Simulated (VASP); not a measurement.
## Si8O: single point with PBE+D3(BJ)

System: Si8O, a slab with vacuum.

```
Si O
1.0
     3.81552    0.00000    0.00000
     0.00000    6.31294    0.00000
     0.00000    0.00000   21.33187
Si O
8 1
Cartesian
  0.0000 5.9146 4.0000
  0.0000 3.5548 4.0000
  1.9078 2.7581 5.1014
  1.9078 0.3983 5.1014
  1.9078 5.8917 7.3178
  1.9078 3.5778 7.3178
  0.0000 2.6933 8.2319
  0.0000 0.4632 8.2319
  0.6359 3.7454 10.7319
```

| Property | Result |
| --- | --- |
| Program | VASP 6.6.1 |
| Task | single point |
| Functional | PBE |
| Dispersion | D3(BJ) |
| Potentials or basis | VASP PAW PBE potentials, release 64 (Si, O) |
| Cutoff | 520 eV |
| k mesh | 7 × 4 × 1 |
| Occupations | gaussian, width 0.05 eV |
| Spin | collinear spin, ferromagnetic start |
| Starting moments | [0.0, 0.0, 0.0, 0.0, 0.0, 0.0, 0.0, 0.0, 2.0] μB |

```
Largest force                                         : 1.724 eV/Å
Net moment                                            : 1.53 μB per cell
Site moments                                          : Si -0.05, +0.02, -0.01, +0.01, -0.04, +0.07 (each value once); O +1.18 μB
Valence electrons inside the program's atomic spheres : Si 1.64, 1.67, 1.70, 1.71, 1.65, 1.69 (each value once); O 4.62
Dispersion energy per atom                            : -0.241 eV
```

Forces in eV/Å, atoms in the order of the input:
```
Si   0.005 -0.726  0.565
Si   0.012  0.718  0.591
Si   0.026 -0.009 -0.586
Si  -0.004  0.040 -0.650
Si  -0.004  0.004  0.090
Si  -0.039  0.079 -0.089
Si   0.356  0.886  1.435
Si   0.021 -0.536  0.166
O   -0.374 -0.456 -1.522
```

Levels at points of the mesh, in eV from the Fermi level:
Spin up:
```csv
k point,band 18,band 19,band 20,band 21,band 22,band 23
"(0.00, 0.00, 0.00)",-0.81,-0.09,0.18,0.53,1.34,1.74
"(0.00, 0.50, 0.00)",-1.02,-0.91,-0.72,0.81,1.35,1.95
```
Spin down:
```csv
k point,band 15,band 16,band 17,band 18,band 19,band 20,band 21,band 22
"(0.00, 0.00, 0.00)",-0.94,-0.45,-0.11,-0.10,0.35,0.71,1.08,1.42
"(0.00, 0.50, 0.00)",-1.08,-1.03,-1.01,-0.16,0.06,0.87,1.05,1.50
```

It took 55 min on 1 thread of Intel Xeon 8259CL, with other jobs on the host, peak memory 0.89 GiB.
